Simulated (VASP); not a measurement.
# CoO in VASP: notebook

CoO is run at these levels: r2SCAN; tasks: single point.

All numbers are computed with VASP 6.6.1; they aren't measurements. Logs are shortened: lines on timing, memory, paths and dates and some standing lists are left out, and cuts for length are marked.

## (1) The cell of the first run

The cell holds a slab with vacuum, 8 atoms: a = 4.260 Å, b = 4.260 Å, c = 14.130 Å, α = 90.00°, β = 90.00°, γ = 90.00°.

## (2) Single point, r2SCAN, collinear spin, antiferromagnetic start

Input file POSCAR:

```
CoO
1.0
    4.2599872200      0.0000000000      0.0000000000
    0.0000000000      4.2599872200      0.0000000000
    0.0000000000      0.0000000000     14.1299576100
Co O
4 4
Direct
    0.0000000000      0.0000000000      0.4246280000
    0.5000000000      0.5000000000      0.4246280000
    0.5000000000      0.0000000000      0.5753720000
    0.0000000000      0.5000000000      0.5753720000
    0.5000000000      0.0000000000      0.4246280000
    0.0000000000      0.5000000000      0.4246280000
    0.0000000000      0.0000000000      0.5753720000
    0.5000000000      0.5000000000      0.5753720000
```

Input file INCAR.step1:

```
PREC     = Accurate       # precision mode
ENCUT    = 580            # plane-wave cutoff, eV
ISMEAR   = -1             # smearing method
SIGMA    = 0.1            # smearing width, eV
LREAL    = F              # projectors in reciprocal space
LASPH    = T              # aspherical terms in the spheres
NELM     = 200            # most SCF steps
ISPIN    = 2              # spin polarisation
MAGMOM   = 3 -3 3 -3 0 0 0 0 # initial moments
LMAXMIX  = 4              # l up to which the mixer works
NBANDS   = 44             # bands
GGA      = PE             # functional
ALGO     = Normal         # electronic algorithm
EDIFF    = 1E-5           # SCF threshold, eV
LWAVE    = T              # write WAVECAR
LCHARG   = F              # write CHGCAR
GGA_COMPAT= F            
NELMDL   = -8
```

Input file INCAR.step2:

```
PREC     = Accurate       # precision mode
ENCUT    = 580            # plane-wave cutoff, eV
EDIFF    = 1E-6           # SCF threshold, eV
ISMEAR   = -1             # smearing method
SIGMA    = 0.1            # smearing width, eV
LREAL    = F              # projectors in reciprocal space
LASPH    = T              # aspherical terms in the spheres
NELM     = 200            # most SCF steps
ALGO     = Normal         # electronic algorithm
ISIF     = 2              # what is computed and relaxed
LWAVE    = F              # write WAVECAR
LCHARG   = F              # write CHGCAR
ISPIN    = 2              # spin polarisation
MAGMOM   = 3 -3 3 -3 0 0 0 0 # initial moments
LORBIT   = 11             # projections on sites
LMAXMIX  = 4              # l up to which the mixer works
METAGGA  = R2SCAN         # meta-GGA
LMIXTAU  = T            
NBANDS   = 44             # bands
ISTART   = 1            
GGA_COMPAT= F
```

Input file KPOINTS:

```
Automatic mesh
0
Gamma
  3 3 1
```

Potentials or basis: VASP PAW PBE potentials, release 64 (Co, O).

Started as:

```console
$ cat potpaw_PBE.64/Co/POTCAR potpaw_PBE.64/O/POTCAR > POTCAR
$ cp INCAR.step1 INCAR
$ mpirun -np 1 vasp_std > vasp.out
$ cp INCAR.step2 INCAR
$ mpirun -np 1 vasp_std > vasp.out
```

OUTCAR:

```text
PREC = Accurate
   ENCUT = 580
   EDIFF = 1E-6
   ISMEAR = -1
   LREAL = F
   LASPH = T
   NELM = 200
   ISIF = 2
   ISPIN = 2
   LORBIT = 11
   METAGGA = R2SCAN
   ISTART = 1

 ion  position               nearest neighbor table
   1  0.000  0.000  0.425-   5 2.13   6 2.13   6 2.13   5 2.13   7 2.13   2 3.01   2 3.01   2 3.01
                             2 3.01   4 3.01   3 3.01   4 3.01   3 3.01
   2  0.500  0.500  0.425-   5 2.13   6 2.13   5 2.13   6 2.13   8 2.13   1 3.01   1 3.01   1 3.01
                             1 3.01   4 3.01   4 3.01   3 3.01   3 3.01
   3  0.500  0.000  0.575-   7 2.13   8 2.13   8 2.13   7 2.13   5 2.13   4 3.01   4 3.01   4 3.01
                             4 3.01   1 3.01   2 3.01   1 3.01   2 3.01
   4  0.000  0.500  0.575-   7 2.13   8 2.13   7 2.13   8 2.13   6 2.13   3 3.01   3 3.01   3 3.01
                             3 3.01   2 3.01   1 3.01   1 3.01   2 3.01
   5  0.500  0.000  0.425-   1 2.13   2 2.13   2 2.13   1 2.13   3 2.13
   6  0.000  0.500  0.425-   1 2.13   2 2.13   1 2.13   2 2.13   4 2.13
   7  0.000  0.000  0.575-   3 2.13   4 2.13   4 2.13   3 2.13   1 2.13
   8  0.500  0.500  0.575-   3 2.13   4 2.13   3 2.13   4 2.13   2 2.13
[... 7 lines left out ...]
 A1 = (   4.2599872200,   0.0000000000,   0.0000000000)
 A2 = (   0.0000000000,   4.2599872200,   0.0000000000)
 A3 = (   0.0000000000,   0.0000000000,  14.1299576100)

Analysis of symmetry for initial positions (statically):
=====================================================================
 Subroutine PRICEL returns following result:

  LATTYP: Found a simple tetragonal cell.
 ALAT       =     3.0122658510
 C/A-ratio  =     4.6908069569
[... 12 lines left out ...]
 Subroutine GETGRP returns: Found 16 space group operations
 (whereof  8 operations were pure point group operations)
 out of a pool of 16 trial point group operations.

The static configuration has the point symmetry C_4v.
 The point group associated with its full space group is D_4h.

Analysis of symmetry for dynamics (positions and initial velocities):
=====================================================================
 Subroutine PRICEL returns following result:

  LATTYP: Found a simple tetragonal cell.
 ALAT       =     3.0122658510
 C/A-ratio  =     4.6908069569
[... 12 lines left out ...]
 Subroutine GETGRP returns: Found 16 space group operations
 (whereof  8 operations were pure point group operations)
 out of a pool of 16 trial point group operations.

The dynamic configuration has the point symmetry C_4v.
 The point group associated with its full space group is D_4h.

Analysis of structural, dynamic, and magnetic symmetry:
=====================================================================
 Subroutine PRICEL returns following result:

[... 150 lines left out ...]

  energy without entropy =      -82.47099162  energy(sigma->0) =      -82.48644767

 E-fermi :  -0.4604     XC(G=0):  -4.8371

 val. band max:       -0.9090726749   @ k =   0.3333   0.3333   0.0000
 cond. band min:      -0.2538672615   @ k =   0.0000   0.0000   0.0000
 fundamental gap:      0.6552054134
 Fermi energy:        -0.4604383849

 spin component 1

 k-point     1 :       0.0000    0.0000    0.0000
  band No.  band energies     occupation
      1     -20.5813      1.00000
      2     -19.9104      1.00000
      3     -19.5780      1.00000
      4     -19.5672      1.00000
      5      -6.4443      1.00000
      6      -6.4405      1.00000
[... 169 lines left out ...]
     41       5.6949      0.00000
     42       6.7367      0.00000
 Fermi energy:        -0.4604383849

 spin component 2

 k-point     1 :       0.0000    0.0000    0.0000
  band No.  band energies     occupation
      1     -20.5813      1.00000
      2     -19.9104      1.00000
      3     -19.5780      1.00000
      4     -19.5672      1.00000
      5      -6.4443      1.00000
      6      -6.4405      1.00000
[... 169 lines left out ...]
     41       5.6949      0.00000
     42       6.7367      0.00000
 [bands above 42 left out]

------------------------ aborting loop because EDIFF is reached ----------------------------------------

  FORCE on cell =-STRESS in cart. coord.  units (eV):
  Direction    XX          YY          ZZ          XY          YZ          ZX
  --------------------------------------------------------------------------------------
  -------------------------------------------------------------------------------------
  Total      -11.7811665    -11.8008898     -0.3854154      0.0000000      0.0000000      0.0000000
  in kB      -73.6107806    -73.7340156     -2.4081423      0.0000000      0.0000000      0.0000000
  external PRESSURE =     -49.9176462 kB  Pullay stress =       0.0000000 kB

 VOLUME and BASIS-vectors are now :
 -----------------------------------------------------------------------------
  energy-cutoff  :      580.00
  volume of cell :      256.42
      direct lattice vectors                 reciprocal lattice vectors
     4.259987220  0.000000000  0.000000000     0.234742488  0.000000000  0.000000000
     0.000000000  4.259987220  0.000000000     0.000000000  0.234742488  0.000000000
     0.000000000  0.000000000 14.129957610     0.000000000  0.000000000  0.070771621

 POSITION                                       TOTAL-FORCE (eV/Angst)
 -----------------------------------------------------------------------------------
      0.00000      0.00000      5.99998        -0.000000     -0.000000     -0.004278
      2.12999      2.12999      5.99998         0.000000      0.000000     -0.004278
      2.12999      0.00000      8.12998         0.000000     -0.000000      0.004278
      0.00000      2.12999      8.12998        -0.000000     -0.000000      0.004278
      2.12999      0.00000      5.99998         0.000000     -0.000000      0.023870
      0.00000      2.12999      5.99998         0.000000      0.000000      0.023870
      0.00000      0.00000      8.12998        -0.000000     -0.000000     -0.023870
      2.12999      2.12999      8.12998         0.000000     -0.000000     -0.023870
 -----------------------------------------------------------------------------------
    total drift:                                0.000000      0.000000      0.000000

  FREE ENERGIE OF THE ION-ELECTRON SYSTEM (eV)
  ---------------------------------------------------
  free  energy   TOTEN  =       -82.5019037193 eV

  energy  without entropy=      -82.4709916179  energy(sigma->0) =      -82.48644767

 total charge

# of ion       s       p       d       tot
------------------------------------------
    1        0.289   0.325   7.059   7.673
    2        0.289   0.325   7.059   7.673
    3        0.289   0.325   7.059   7.673
    4        0.289   0.325   7.059   7.673
    5        1.552   3.441   0.000   4.993
    6        1.552   3.441   0.000   4.993
    7        1.552   3.441   0.000   4.993
    8        1.552   3.441   0.000   4.993
--------------------------------------------------
tot          7.363  15.063  28.238  50.664

 magnetization (x)

# of ion       s       p       d       tot
------------------------------------------
    1        0.031   0.029   2.606   2.666
    2       -0.031  -0.029  -2.606  -2.666
    3        0.031   0.029   2.606   2.666
    4       -0.031  -0.029  -2.606  -2.666
    5        0.004   0.054   0.000   0.059
    6       -0.004  -0.054   0.000  -0.059
    7        0.004   0.054   0.000   0.059
    8       -0.004  -0.054   0.000  -0.059
--------------------------------------------------
tot          0.000   0.000   0.000   0.000
```

OSZICAR.step1:

```text
N       E                     dE             d eps       ncg     rms          rms(c)
DAV:   1     0.601590932995E+03    0.60159E+03   -0.26368E+04   704   0.136E+03
[... 25 lines left out ...]
DAV:  27    -0.506433593302E+02   -0.25165E-03   -0.36926E-05   696   0.685E-02    0.240E-02
DAV:  28    -0.506435713043E+02   -0.21197E-03   -0.13672E-05   544   0.470E-02    0.999E-03
DAV:  29    -0.506437038489E+02   -0.13254E-03   -0.16877E-05   552   0.235E-02    0.908E-03
DAV:  30    -0.506437759358E+02   -0.72087E-04   -0.31394E-06   480   0.143E-02    0.491E-03
DAV:  31    -0.506438274688E+02   -0.51533E-04   -0.20580E-06   488   0.769E-03    0.198E-03
DAV:  32    -0.506438442850E+02   -0.16816E-04   -0.11115E-06   512   0.471E-03    0.105E-03
DAV:  33    -0.506438465582E+02   -0.22732E-05   -0.22078E-07   504   0.306E-03
   1 F= -.50643847E+02 E0= -.50353456E+02  d E =-.580780E+00  mag=    -0.0000
```

Run time: 19 min. Hardware: 1 thread of Oxide Virtual Turin-like, shared host; peak memory 0.53 GiB.

What came out:

```
Free energy                                           : -82.5019 eV
Largest force                                         : 0.024 eV/Å
Band gap on the k mesh                                : 0.66 eV
Net moment                                            : 0.00 μB per cell
Site moments                                          : Co +2.67, -2.67 (each value once); O +0.06, -0.06 (each value once) μB
Valence electrons inside the program's atomic spheres : Co 7.67; O 4.99
```

Forces on the atoms (eV/Å):
```
Co   0.000  0.000 -0.004
Co   0.000  0.000 -0.004
Co   0.000  0.000  0.004
Co   0.000  0.000  0.004
O    0.000  0.000  0.024
O    0.000  0.000  0.024
O    0.000  0.000 -0.024
O    0.000  0.000 -0.024
```

Caveat: the k points lie up to 0.49 Å⁻¹ apart; there is no dipole correction, which matters where the two faces differ; the PAW data sets were made with another functional, which shifts forces and pressure a little.

## (3) Single point, r2SCAN, collinear spin, antiferromagnetic start

POSCAR is that of step 2.

Input file INCAR.step1:

```
SYSTEM = CoO
  PREC = Accurate
  ENCUT = 580
  ISMEAR = -1
  SIGMA = 0.1
  LREAL = .False.
  LASPH = .True.
  NELM = 200
  ISPIN = 2
  MAGMOM = 3 -3 3 -3 0 0 0 0
  LMAXMIX = 4
  NBANDS = 44
  GGA = PE
  ALGO = Normal
  EDIFF = 1E-5
  LWAVE = .True.
  LCHARG = .False.
  GGA_COMPAT = .False.
  NELMDL = -8
```

Input file INCAR.step2:

```
SYSTEM = CoO
  PREC = Accurate
  ENCUT = 580
  EDIFF = 1E-6
  ISMEAR = -1
  SIGMA = 0.1
  LREAL = .False.
  LASPH = .True.
  NELM = 200
  ALGO = Normal
  ISIF = 2
  LWAVE = .False.
  LCHARG = .False.
  ISPIN = 2
  MAGMOM = 3 -3 3 -3 0 0 0 0
  LORBIT = 11
  LMAXMIX = 4
  METAGGA = R2SCAN
  LMIXTAU = .True.
  NBANDS = 44
  ISTART = 1
  GGA_COMPAT = .False.
```

Input file KPOINTS:

```
Automatic mesh
0
Gamma
  3 3 1
  0 0 0
```

Potentials or basis: VASP PAW PBE potentials, release 64 (Co, O).

Started as:

```console
$ cat potpaw_PBE.64/Co/POTCAR potpaw_PBE.64/O/POTCAR > POTCAR
$ cp INCAR.step1 INCAR
$ mpirun -np 1 vasp_std > vasp.out
$ cp INCAR.step2 INCAR
$ mpirun -np 1 vasp_std > vasp.out
```

Run time: 17 min. Hardware: 1 thread of Oxide Virtual Turin-like, shared host; peak memory 0.54 GiB.

Results (log left out):

```
Free energy                                           : -82.5019 eV
Largest force                                         : 0.024 eV/Å
Band gap on the k mesh                                : 0.66 eV
Net moment                                            : 0.00 μB per cell
Site moments                                          : Co +2.67, -2.67 (each value once); O +0.06, -0.06 (each value once) μB
Valence electrons inside the program's atomic spheres : Co 7.67; O 4.99
```

Forces in eV/Å, atoms in the order of the input:
```
Co   0.000  0.000 -0.004
Co   0.000  0.000 -0.004
Co   0.000  0.000  0.004
Co   0.000  0.000  0.004
O    0.000  0.000  0.024
O    0.000  0.000  0.024
O    0.000  0.000 -0.024
O    0.000  0.000 -0.024
```

Levels at points of the mesh, in eV from the valence-band top:
Spin up:
| k point | band 26 | band 27 | band 28 | band 29 | band 30 | band 31 | band 32 | band 33 | band 34 | band 35 |
| --- | --- | --- | --- | --- | --- | --- | --- | --- | --- | --- |
| (0.00, 0.00, 0.00) | -1.69 | -0.92 | -0.53 | -0.46 | -0.19 | 0.66 | 0.91 | 1.10 | 1.20 | 1.63 |
Spin down:
```tsv
k point	band 27	band 28	band 29	band 30	band 31	band 32	band 33	band 34
(0.00, 0.00, 0.00)	-0.92	-0.53	-0.46	-0.19	0.66	0.91	1.10	1.20
```

Caveat: the k points lie up to 0.49 Å⁻¹ apart; there is no dipole correction, which matters where the two faces differ; the PAW data sets were made with another functional, which shifts forces and pressure a little.
